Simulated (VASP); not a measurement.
## Al16ClO24 (a cell with a defect): single point with PBE

Al16ClO24 (a cell with a defect):

```xyz
41
Lattice="2.4039 1.3879 4.3742 -4.8079 2.7758 8.7484 0.0000 -5.5517 8.7484" Properties=species:S:1:pos:R:3 pbc="T T T"
Al   -0.0507   -0.0991    8.5944
Al   -0.0304   -0.0292   11.3032
Al    0.0395    0.0639    1.8877
Al   -0.0127   -0.1202    4.7907
Al    0.0440   -2.6848   12.4986
Al   -0.0505   -2.6867   15.3017
Al    0.0139   -2.8036    6.4484
Al   -0.0451   -2.9317    9.2776
Al   -2.4445    1.4106   12.9224
Al   -2.4406    1.4298   15.6215
Al   -2.4113    1.3353    6.4167
Al   -2.4181    1.3685    9.0303
Al   -2.4022   -1.4033   17.1322
Al   -2.3548   -1.4414   19.8738
Al   -2.5037   -1.3437   10.6832
Al   -2.4612   -1.3435   13.4441
O     0.9217   -1.4139    5.5566
O     1.6269    0.1389    7.7531
O    -1.6683   -0.3729    5.7021
O     0.7169    1.4462    5.5275
O    -0.7422   -1.5848    7.7463
O    -1.0098    1.2593    7.6768
O     1.1704   -4.3217    9.6787
O     1.7836   -2.7206   12.1022
O    -1.9583   -2.8146    9.5864
O     0.7132   -1.3992    9.9575
O    -0.4104   -3.6848   11.0224
O    -1.0661   -1.3470   11.9968
O    -1.5247   -0.0265    9.8704
O    -0.8076    1.4545   12.1044
O    -4.1150    1.2825    9.8888
O    -1.6110    2.7943    9.8979
O    -3.1981   -0.0397   12.0685
O    -3.4274    2.8126   12.0725
O    -1.7030   -2.5359   14.5998
O    -0.7722   -1.1403   16.4093
O    -4.0915   -1.4782   14.2687
O    -1.7313    0.1809   14.2315
O    -3.1948   -2.9856   16.4766
O    -3.3085    0.0168   16.4095
Cl    0.8641    2.7529    8.5546
```

```
Program                : VASP 6.6.1
Task                   : single point
Functional             : PBE
Potentials or basis    : VASP PAW PBE potentials, release 64 (Al, O, Cl)
Cutoff                 : 520 eV
k mesh                 : 1 × 1 × 1, shifted
Occupations            : fermi-dirac, width 0.01 eV
Spin                   : no spin polarisation
Dipole correction      : no
Charge                 : -1
Further INCAR settings : LREAL = Auto; ALGO = Normal; EDIFF = 1e-06; NBANDS = 126; NELECT = 200.0
```

```
Largest force : 0.039 eV/Å
```

Forces in eV/Å, atoms in the order of the input:
```
Al  -0.003 -0.002 -0.009
Al  -0.006  0.000  0.011
Al   0.001 -0.002 -0.004
Al  -0.010  0.019 -0.002
Al  -0.013 -0.007  0.022
Al   0.015 -0.011  0.034
Al   0.007 -0.001 -0.014
Al   0.015  0.003 -0.013
Al  -0.002  0.000 -0.005
Al   0.002 -0.001  0.004
Al   0.003 -0.004 -0.002
Al  -0.006  0.007  0.012
Al  -0.005 -0.010 -0.005
Al  -0.001  0.010  0.013
Al  -0.005  0.000 -0.006
Al   0.005  0.008  0.004
O   -0.001 -0.007  0.003
O    0.004  0.002 -0.005
O    0.005  0.029 -0.021
O   -0.004 -0.001 -0.002
O   -0.005 -0.004  0.002
O    0.018  0.008 -0.004
O   -0.014 -0.002  0.020
O   -0.003 -0.002  0.001
O    0.005  0.009 -0.004
O    0.002  0.006 -0.001
O   -0.018 -0.006  0.003
O   -0.010 -0.003  0.003
O    0.006  0.002  0.004
O    0.002 -0.004 -0.005
O    0.002 -0.004 -0.002
O    0.000 -0.005 -0.008
O    0.000  0.000  0.000
O   -0.002 -0.001  0.004
O   -0.007 -0.011 -0.018
O    0.014 -0.008  0.000
O    0.000  0.001 -0.007
O    0.004 -0.003  0.001
O   -0.003  0.006  0.002
O    0.000 -0.006  0.007
Cl   0.009 -0.004 -0.014
```

Levels at points of the mesh, in eV from the Fermi level:
```
           k point  band 98  band 99  band 100  band 101  band 102  band 103
(0.25, 0.25, 0.25)    -1.27    -0.82     -0.32      4.88      5.80      6.06
```

Run time: 3.6 min on 1 thread of Intel Xeon 8481C, on a shared host, peak memory 0.53 GiB.

Caveat: the k points lie up to 1.22 Å⁻¹ apart, too coarse for converged energies, forces and pressures; the cell carries a net charge on a neutralising background, which shifts energy and pressure; the cell is charged against a uniform background, so pressure and absolute levels hang on convention.
